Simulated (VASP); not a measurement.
# Co (P6_3/mmc) in VASP: a series of runs, part 2 of 2

VASP 6.6.1. The steps go on from the part before.

## (4) Single point, PBE, collinear spin, ferromagnetic start (12.20 Å³/atom)

This run uses another cell than the first one, of 12.20 Å³/atom.

Contents of INCAR:

```
  ALGO = Normal
  EDIFF = 1E-6
  ENCUT = 520
  GGA = PE
  ISIF = 2
  ISMEAR = -1
  ISPIN = 2
  LASPH = T
  LCHARG = F
  LMAXMIX = 4
  LORBIT = 11
  LREAL = F
  LWAVE = F
  MAGMOM = 1.707 1.707 1.725 1.725
  NBANDS = 30
  NELM = 150
  PREC = Accurate
  SIGMA = 0.05
```

Contents of KPOINTS:

```
k-points
0
Gamma
  16 16 5
```

Contents of POSCAR:

```
Co
1.0
    2.5912360617      0.0000000000      0.0000000000
   -1.2956180309      2.2440762566      0.0000000000
    0.0000000000      0.0000000000      8.3928588675
Co
4
Direct
    0.0000000000      1.0000000000      0.0000000000
    1.0000000000      1.0000000000      0.5000000000
    0.3333333333      0.6666666667      0.2500000000
    0.6666666667      0.3333333333      0.7500000000
```

Potentials or basis: VASP PAW PBE potentials, release 64 (Co).

On the command line:

```
> cat potpaw_PBE.64/Co/POTCAR > POTCAR
> mpirun -np 1 vasp_std > vasp.out
```

OUTCAR:

```text
EDIFF = 1E-6
   ENCUT = 520
   GGA = PE
   ISIF = 2
   ISMEAR = -1
   ISPIN = 2
   LASPH = T
   LORBIT = 11
   LREAL = F
   NELM = 150
   PREC = Accurate

 ion  position               nearest neighbor table
   1  0.000  0.000  0.000-   3 2.58   4 2.58   3 2.58   4 2.58   4 2.58   3 2.58
   2  0.000  0.000  0.500-   3 2.58   4 2.58   3 2.58   4 2.58   4 2.58   3 2.58
   3  0.333  0.667  0.250-   1 2.58   2 2.58   1 2.58   2 2.58   1 2.58   2 2.58
   4  0.667  0.333  0.750-   1 2.58   2 2.58   1 2.58   2 2.58   1 2.58   2 2.58

  LATTYP: Found a hexagonal cell.
 ALAT       =     2.5912360617
 C/A-ratio  =     3.2389402847

  Lattice vectors:

 A1 = (   2.5912360617,   0.0000000000,   0.0000000000)
 A2 = (  -1.2956180309,   2.2440762566,   0.0000000000)
 A3 = (   0.0000000000,   0.0000000000,   8.3928588675)

Analysis of symmetry for initial positions (statically):
=====================================================================
 Subroutine PRICEL returns:
 Original cell was already a primitive cell.

 Routine SETGRP: Setting up the symmetry group for a
 hexagonal supercell.

 Subroutine GETGRP returns: Found 24 space group operations
 (whereof 12 operations were pure point group operations)
 out of a pool of 24 trial point group operations.

The static configuration has the point symmetry D_3d.
 The point group associated with its full space group is D_6h.

Analysis of symmetry for dynamics (positions and initial velocities):
=====================================================================
 Subroutine PRICEL returns:
 Original cell was already a primitive cell.

 Routine SETGRP: Setting up the symmetry group for a
 hexagonal supercell.

 Subroutine GETGRP returns: Found 24 space group operations
 (whereof 12 operations were pure point group operations)
[... 166 lines left out ...]
  free energy    TOTEN  =       -27.78351986 eV

  energy without entropy =      -27.74884127  energy(sigma->0) =      -27.76618057

 E-fermi :   8.7575     XC(G=0): -12.7297

 val. band max:        8.7559528477   @ k =   0.1250   0.0000   0.2000
 cond. band min:       8.7599640362   @ k =   0.2500   0.1250   0.0000
 fundamental gap:      0.0040111885
 Fermi energy:         8.7574715548

 spin component 1

 k-point     1 :       0.0000    0.0000    0.0000
  band No.  band energies     occupation
      1       0.4503      1.00000
      2       2.5129      1.00000
      3       2.5378      1.00000
      4       4.0641      1.00000
      5       5.9477      1.00000
      6       5.9722      1.00000
[... 781 lines left out ...]
     29      19.3371      0.00000
     30      20.8391      0.00000

 [... further k-points ...]

 spin component 2

 k-point     1 :       0.0000    0.0000    0.0000
  band No.  band energies     occupation
      1       0.4370      1.00000
      2       2.5759      1.00000
      3       2.5811      1.00000
      4       5.0453      1.00000
      5       7.3777      1.00000
      6       7.4422      1.00000
[... 781 lines left out ...]
     29      19.8483      0.00000
     30      21.2941      0.00000

 [... further k-points ...]

------------------------ aborting loop because EDIFF is reached ----------------------------------------

  FORCE on cell =-STRESS in cart. coord.  units (eV):
  Direction    XX          YY          ZZ          XY          YZ          ZX
  --------------------------------------------------------------------------------------
  -------------------------------------------------------------------------------------
  Total       -5.6155595     -5.6155595     -5.6126346      0.0000000      0.0000000      0.0000000
  in kB     -184.3525327   -184.3525327   -184.2565107      0.0000000      0.0000000      0.0000000
  external PRESSURE =    -184.3205254 kB  Pullay stress =       0.0000000 kB

 VOLUME and BASIS-vectors are now :
 -----------------------------------------------------------------------------
  energy-cutoff  :      520.00
  volume of cell :       48.80
      direct lattice vectors                 reciprocal lattice vectors
     2.591236062  0.000000000  0.000000000     0.385916210  0.222808828  0.000000000
    -1.295618031  2.244076257  0.000000000     0.000000000  0.445617655  0.000000000
     0.000000000  0.000000000  8.392858867     0.000000000  0.000000000  0.119148912

 POSITION                                       TOTAL-FORCE (eV/Angst)
 -----------------------------------------------------------------------------------
      0.00000      0.00000      0.00000        -0.000000      0.000000      0.000000
      0.00000      0.00000      4.19643        -0.000000      0.000000      0.000000
     -0.00000      1.49605      2.09821        -0.000000      0.000000     -0.000000
      1.29562      0.74803      6.29464         0.000000      0.000000      0.000000
 -----------------------------------------------------------------------------------
    total drift:                                0.000000     -0.000000      0.000000

  FREE ENERGIE OF THE ION-ELECTRON SYSTEM (eV)
  ---------------------------------------------------
  free  energy   TOTEN  =       -27.7835198604 eV

  energy  without entropy=      -27.7488412739  energy(sigma->0) =      -27.76618057

 total charge

# of ion       s       p       d       tot
------------------------------------------
    1        0.445   0.429   7.194   8.069
    2        0.445   0.429   7.194   8.069
    3        0.445   0.431   7.189   8.065
    4        0.445   0.431   7.189   8.065
--------------------------------------------------
tot          1.780   1.721  28.766  32.267

 magnetization (x)

# of ion       s       p       d       tot
------------------------------------------
    1       -0.012  -0.048   1.813   1.753
    2       -0.012  -0.048   1.813   1.753
    3       -0.011  -0.049   1.827   1.767
    4       -0.011  -0.049   1.827   1.767
--------------------------------------------------
tot         -0.046  -0.194   7.280   7.040
```

OSZICAR:

```text
N       E                     dE             d eps       ncg     rms          rms(c)
DAV:   1     0.234122949581E+03    0.23412E+03   -0.15216E+04 10880   0.154E+03
DAV:   2    -0.177387937644E+02   -0.25186E+03   -0.23547E+03 10806   0.303E+02
DAV:   3    -0.318081150774E+02   -0.14069E+02   -0.13128E+02 12018   0.970E+01
DAV:   4    -0.320542534611E+02   -0.24614E+00   -0.24574E+00 13344   0.125E+01
DAV:   5    -0.320641089077E+02   -0.98554E-02   -0.98545E-02 14788   0.192E+00    0.193E+01
DAV:   6    -0.290501139994E+02    0.30140E+01   -0.31760E+01 12048   0.800E+01    0.125E+01
DAV:   7    -0.282647912107E+02    0.78532E+00   -0.63359E+00 12386   0.427E+01    0.130E+01
DAV:   8    -0.286779040767E+02   -0.41311E+00   -0.60464E+00 12710   0.507E+01    0.153E+01
DAV:   9    -0.277983968974E+02    0.87951E+00   -0.15993E+00 13018   0.266E+01    0.238E+00
DAV:  10    -0.277859527543E+02    0.12444E-01   -0.16837E-01 12440   0.432E+00    0.919E-01
DAV:  11    -0.277828127910E+02    0.31400E-02   -0.12049E-02 13850   0.104E+00    0.407E-01
DAV:  12    -0.277834875374E+02   -0.67475E-03   -0.26619E-03 14198   0.564E-01    0.231E-01
DAV:  13    -0.277835203842E+02   -0.32847E-04   -0.79147E-04 12910   0.482E-01    0.681E-02
DAV:  14    -0.277835199351E+02    0.44904E-06   -0.97561E-05 17806   0.122E-01    0.531E-02
DAV:  15    -0.277835229223E+02   -0.29872E-05   -0.22836E-05 12482   0.701E-02    0.380E-02
DAV:  16    -0.277835195237E+02    0.33986E-05   -0.18876E-05 12184   0.869E-02    0.118E-02
DAV:  17    -0.277835198604E+02   -0.33662E-06   -0.20422E-06  7896   0.216E-02
   1 F= -.27783520E+02 E0= -.27766181E+02  d E =-.346786E-01  mag=     6.8775
```

Wall time 3.4 min (1 thread of Intel Xeon Platinum 8488C (Sapphire Rapids), shared host); peak memory 0.3 GiB.

Results:

* Free energy: -27.7835 eV
* Pressure: -18.4 GPa
* Net moment: 6.88 μB per cell
* Site moments: Co +1.75, +1.77 (each value once) μB
* Valence electrons inside the program's atomic spheres: Co 8.07, 8.06 (each value once)

Caveat: the cell stands under tension.

## (5) Relaxation of cell and atoms, PBE

This run uses another cell than the first one, of 11.07 Å³/atom.

Contents of INCAR:

```
SYSTEM = Co
PREC = Accurate
ENCUT = 690
EDIFF = 1E-7
ISMEAR = -1
SIGMA = 0.1
LREAL = .False.
LASPH = .True.
NELM = 120
ALGO = Normal
ISIF = 3
LWAVE = .False.
LCHARG = .False.
GGA = PE
IBRION = 2
NSW = 80
EDIFFG = -0.01
GGA_COMPAT = .False.
NELMIN = 4
```

Contents of KPOINTS:

```
Automatic mesh
0
Gamma
  14 14 4
  0 0 0
```

Contents of POSCAR:

```
Co
1.0
    2.5018845205      0.0000000000      0.0000000000
   -1.2509422603      2.1666955521      0.0000000000
    0.0000000000      0.0000000000      8.1711548441
Co
4
Direct
    0.0000000000      0.0000000000      0.0000000000
    0.0000000000      0.0000000000      0.5000000000
    0.3333333333      0.6666666667      0.2500000000
    0.6666666667      0.3333333333      0.7500000000
```

Potentials or basis: VASP PAW PBE potentials, release 64 (Co_sv).

On the command line:

```
> cat potpaw_PBE.64/Co_sv/POTCAR > POTCAR
> mpirun -np 1 vasp_std > vasp.out
```

It took 19 min on 1 thread of AMD EPYC 9R45 (Zen 5), shared host; peak memory 0.26 GiB.

It converged, with:

* Free energy: -27.8301 eV
* Relaxed volume: 10.32 Å³/atom
* Relaxed cell: a = 2.446 Å, b = 2.446 Å, c = 7.962 Å, α = 90.00°, β = 90.00°, γ = 120.00°
* Space group after relaxing (to 0.1 Å): P6_3/mmc (No. 194)
* Energy gained by relaxing: 39.6 meV/atom
* Ionic steps: 8
* Pressure after relaxing: 0.0 GPa
* Band gap on the k mesh: zero (bands 34 and 35 overlap by 1.14 eV)

Step by step:
```tsv
step	energy change (eV)	largest force (eV/Å)	pressure (GPa)	volume (Å³)
1	0.0000	0.0000	-15.66	44.29
2	0.1349	0.0000	28.64	37.71
3	-0.1580	0.0000	-0.37	41.33
4	-0.1581	0.0000	-0.03	41.27
5	-0.1581	0.0000	0.35	41.21
6	-0.1581	0.0000	-0.41	41.33
7	-0.1582	0.0000	-0.10	41.28
8	-0.1582	0.0000	0.01	41.27
```

Final structure:
```
Co
1.0
     2.44635    0.00000    0.00000
    -1.22317    2.11860    0.00000
     0.00000    0.00000    7.96215
Co
4
Direct
  0.00000 0.00000 0.00000
  0.00000 0.00000 0.50000
  0.33333 0.66667 0.25000
  0.66667 0.33333 0.75000
```

Levels at points of the mesh, in eV from the Fermi level:
```csv
k point,band 31,band 32,band 33,band 34,band 35,band 36,band 37,band 38
"(0.00, 0.00, 0.00)",-1.63,-0.86,-0.86,-0.47,-0.47,-0.21,-0.19,-0.19
"(0.50, 0.00, 0.00)",0.33,0.37,0.39,0.43,0.48,0.49,0.52,1.55
"(0.00, 0.00, 0.50)",-1.65,-1.65,-0.66,-0.66,-0.66,-0.66,0.07,0.07
"(0.50, 0.00, 0.50)",-0.04,-0.04,0.35,0.35,0.47,0.47,1.87,1.87
```

Caveat: the highest band is partly filled, so the run has too few bands; the run has no spin polarisation. Spin polarisation is off, so any magnetic state and its effect on volume and gap are missing.

## (6) Overview

| task | potentials or basis | spin | cell | k mesh | cutoff (eV) | smearing | gap on the mesh (eV) | pressure (GPa) | moment (μB) |
| --- | --- | --- | --- | --- | --- | --- | --- | --- | --- |
| single point | VASP PAW PBE potentials, release 64 (Co) | collinear, ferromagnetic start | a = 2.495, b = 2.495, c = 8.082 Å, angles 90.0, 90.0, 120.0°, 4 atoms | 19 × 19 × 5 | 520 | fermi-dirac 0.05 eV | none | -0.7 | 6.54 |
| single point | VASP PAW PBE potentials, release 64 (Co) | collinear, ferromagnetic start | a = 2.560, b = 2.560, c = 8.292 Å, angles 90.0, 90.0, 120.0°, 4 atoms | 16 × 16 × 5 | 520 | fermi-dirac 0.05 eV | none | -13.9 | 6.76 |
| single point | VASP PAW PBE potentials, release 64 (Co) | collinear, ferromagnetic start | a = 2.591, b = 2.591, c = 8.393 Å, angles 90.0, 90.0, 120.0°, 4 atoms | 16 × 16 × 5 | 520 | fermi-dirac 0.05 eV | none | -18.4 | 6.88 |
| relaxation of cell and atoms | VASP PAW PBE potentials, release 64 (Co_sv) | off | relaxed from a = 2.502, b = 2.502, c = 8.171 Å, angles 90.0, 90.0, 120.0°, 4 atoms | 14 × 14 × 4 | 690 | fermi-dirac 0.1 eV | none | 0.0 | - |

Alike in all rows: level PBE.

Caveats: the cell stands under tension (at least some runs); the highest band is partly filled, so the run has too few bands (at least some runs).

Absolute energies hang on the potentials; compare differences alone.
